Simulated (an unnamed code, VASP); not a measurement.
## Two plane-wave programs on Sn

```
Sn
1.0
     0.00000    2.40982    2.40982
     2.40982    0.00000    2.40982
     2.40982    2.40982    0.00000
Sn
1
Direct
  0.00000 0.00000 0.00000
```

Alike in both runs: functional PBE; k mesh 16 × 16 × 16; occupations gaussian, width 0.1 eV; no spin polarisation.

The unnamed code relaxed the structure, and its values are those at the end. VASP's run is a single point on that final structure, the one shown.

|  | VASP | unnamed code |
| --- | --- | --- |
| version | VASP 6.6.1 | unnamed code |
| potentials or method | VASP PAW PBE potentials, release 64 (Sn_d) | scalar-relativistic, plane waves, PAW |
| plane-wave cutoff (eV) | 520 | 420 |
| valence electrons in the cell | 14 | 14 |

```tsv
	VASP	unnamed code	unnamed code less VASP
gap on the k mesh at the Fermi level (eV)	none	none	-
pressure (GPa)	-0.1	0.0	+0.06
```

A gap of «none» marks a metal or a gap that the smearing closes. With one functional, cell and mesh, what is left measures potentials, basis and numerics.

How long it took:

|  | unnamed code | VASP |
| --- | --- | --- |
| wall time | 21 s | not given |
| run on | 1 thread | 1 core |
| processor | Intel Xeon at 2.5 GHz (Skylake/Cascade Lake) | AMD EPYC 9R45 (Zen 5) |
| launch command | `dft run input.yaml --threads 1 --pin off --max-ram 2560MiB --backend cpu --events-out ev --progress --plain --runs-dir out` | `mpirun -np 1 vasp_std > vasp.out` |

Each time is that of a single run on a host shared with other jobs, which can slow it. The unnamed code's time covers its whole relaxation, of 3 steps. The unnamed code was a development build.
